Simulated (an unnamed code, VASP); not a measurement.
GaN in VASP and in the unnamed code

The input INCAR:

```
ALGO     = Normal         # electronic algorithm
DIPOL    = 0.5 0.5 0.374
EDIFF    = 1E-6           # SCF threshold, eV
ENCUT    = 520            # plane-wave cutoff, eV
GGA      = PE             # functional
GGA_COMPAT= F            
IDIPOL   = 3            
ISIF     = 2              # what is computed and relaxed
ISMEAR   = 0              # smearing method
IVDW     = 12             # dispersion correction
LASPH    = T              # aspherical terms in the spheres
LCHARG   = F              # write CHGCAR
LDIPOL   = T            
LREAL    = F              # projectors in reciprocal space
LWAVE    = F              # write WAVECAR
NBANDS   = 26             # bands
NELM     = 120            # most SCF steps
NELMDL   = -8           
PREC     = Accurate       # precision mode
SIGMA    = 0.05           # smearing width, eV
```

The input KPOINTS:

```
k-points
0
Gamma
  9 9 1
```

Contents of POSCAR:

```
GaN
1.0
    3.2065728721      0.0000000000      0.0000000000
   -1.6032864360      2.7769735663      0.0000000000
    0.0000000000      0.0000000000     17.5000000000
Ga N
2 2
Direct
    0.3333333333      0.6666666667      0.2571428571
    0.3333333333      0.6666666667      0.4914285714
    0.6666666667      0.3333333333      0.2571428571
    0.6666666667      0.3333333333      0.4914285714
```

Input for the unnamed code:

```yaml
crystal:
  lattice:
    - [3.2065728721, 0.0, 0.0]
    - [-1.603286436, 2.7769735663, 0.0]
    - [0.0, 0.0, 17.5]
  atoms:
    - { symbol: Ga, position: [0.3333333333, 0.6666666667, 0.2571428571] }
    - { symbol: "N", position: [0.6666666667, 0.3333333333, 0.2571428571] }
    - { symbol: Ga, position: [0.3333333333, 0.6666666667, 0.4914285714] }
    - { symbol: "N", position: [0.6666666667, 0.3333333333, 0.4914285714] }
basis:
  ecutwfc: 420
kpoints:
  mp_grid: { grid: [9, 9, 1] }
hamiltonian:
  xc: pbe
  pseudopotentials: { kind: paw, paw: { folder: soft_1 } }
  dispersion: d3bj
scf:
  occupations: { method: gaussian, width: 0.05 }
output:
  forces: true
  eigenvalues: true
  write_density: true
  write_potential: true
  elf: true
  volumetric_format: npy
efield:
  axis: 3
  dipole_correction: true
  ramp_width: 0.04
```

Alike in both runs: task single point; functional PBE; dispersion D3(BJ); k mesh 9 × 9 × 1; occupations gaussian, width 0.05 eV; no spin polarisation.

|  | VASP | unnamed code |
| --- | --- | --- |
| version | VASP 6.6.1 | unnamed code |
| potentials or method | VASP PAW PBE potentials, release 64 (Ga_d, N) | scalar-relativistic, plane waves, PAW |
| plane-wave cutoff (eV) | 520 | 420 |
| valence electrons in the cell | 36 | 36 |

|  | VASP | unnamed code | unnamed code less VASP |
| --- | --- | --- | --- |
| gap on the k mesh at the Fermi level (eV) | 1.74 | 1.74 | 0.000 |
| least direct gap on the mesh (eV) | 2.15 | 2.14 | -0.012 |
| rms of the force components (eV/Å) | 0.018 | 0.019 | +0.0001 |

The unnamed code's warnings: xc potential rough in thin density.

Run times:

- unnamed code: 6 s of wall time on 1 thread of an Arm Neoverse V1, started by `dft run input.yaml --threads 1 --pin off --max-ram 3072MiB --backend cpu --events-out ev --progress --plain --runs-dir out`.

Each run was timed once on a host shared with other jobs, which can slow it. A run may also have computed things that aren't shown. The unnamed code was a development build.
